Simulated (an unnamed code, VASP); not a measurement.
One calculation of ZrS2, two programs

File POSCAR:

```
ZrS2
1.0
    3.6743990828      0.0000000000      0.0000000000
   -1.8371995414      3.1821229494      0.0000000000
    0.0000000000      0.0000000000      5.8568562426
Zr S
1 2
Direct
    0.0000000000      0.0000000000      0.0000000000
    0.3333333333      0.6666666667      0.2462324613
    0.6666666667      0.3333333333      0.7537675387
```

INCAR.step1

```
PREC = Accurate ; ENCUT = 400
EDIFF = 1E-5 ; ISMEAR = 0
SIGMA = 0.01 ; LREAL = False
LASPH = True ; NELM = 120
ALGO = Normal ; ISIF = 2
LWAVE = True ; LCHARG = False
GGA = PE ; NBANDS = 19
GGA_COMPAT = False
```

The input INCAR.step2:

```
PREC = Accurate ; ENCUT = 400
EDIFF = 1E-6 ; ISMEAR = 0
SIGMA = 0.01 ; LREAL = False
LASPH = True ; NELM = 120
ALGO = Normal ; ISIF = 2
LWAVE = False ; LCHARG = False
GGA = PE ; LHFCALC = True
AEXX = 0.2 ; HFSCREEN = 0.3
PRECFOCK = Normal ; ISTART = 1
NBANDS = 19 ; GGA_COMPAT = False
```

Contents of KPOINTS:

```
Automatic mesh
0
Gamma
  6 6 2
```

Input for the unnamed code:

```yaml
crystal:
  lattice:
    - [3.6743990828, 0.0, 0.0]
    - [-1.8371995414, 3.1821229494, 0.0]
    - [0.0, 0.0, 5.8568562426]
  atoms:
    - { symbol: Zr, position: [0.0, 0.0, 0.0] }
    - { symbol: S, position: [0.3333333333, 0.6666666667, 0.2462324613] }
    - { symbol: S, position: [0.6666666667, 0.3333333333, 0.7537675387] }
kpoints:
  mp_grid: { grid: [6, 6, 2] }
hamiltonian:
  xc: { exchange: pbe, correlation: pbe, exx: { coeff: 0.2, omega: 0.3 } }
scf:
  occupations: { method: fixed }
  n_extra_bands: 4
output:
  forces: true
  stress: true
  eigenvalues: true
```

Alike in both runs: task single point; functional PBE-based screened hybrid with 20 % exact exchange with a share of 0.2 of exact exchange and HFSCREEN = 0.3; k mesh 6 × 6 × 2; no spin polarisation.

|  | VASP | unnamed code |
| --- | --- | --- |
| version | VASP 6.6.1 | unnamed code |
| potentials or method | VASP PAW PBE potentials, release 64 (Zr_sv, S) | plane waves |
| plane-wave cutoff (eV) | 400 | 420 |
| occupations | gaussian, width 0.01 eV | fixed |
| valence electrons in the cell | 24 | 24 |

The unnamed code gave:

- gap on the k mesh at the Fermi level (eV): 1.36
- pressure (GPa): 0.5
- traceless stress, the component that is largest in VASP (GPa): 0.45
- rms of the force components (eV/Å): 0.066

Question: What did VASP give for the same quantities?

Answer: gap on the k mesh at the Fermi level (eV): 1.36; pressure (GPa): 0.4; traceless stress, the component that is largest in VASP (GPa): 0.49; rms of the force components (eV/Å): 0.063.

VASP's potentials were made for PBE, not for PBE-based screened hybrid with 20 % exact exchange. Atom by atom the forces differ by 0.002 eV/Å (rms over components). The unnamed code's warnings: stress exchange threshold loose, stress scf threshold loose.

The k mesh is coarse, so the values compare programs but aren't converged.

Time and hardware:

- unnamed code: 19 s of wall time on 4 threads of an Arm Neoverse N1, started by `dft run input.yaml --threads 4 --pin off --max-ram 3686MiB --backend cpu --events-out ev --progress --plain --runs-dir out`.

Each time is that of a single run on a shared host, so it is rough. A run may also have computed things that aren't shown. The unnamed code was a development build.
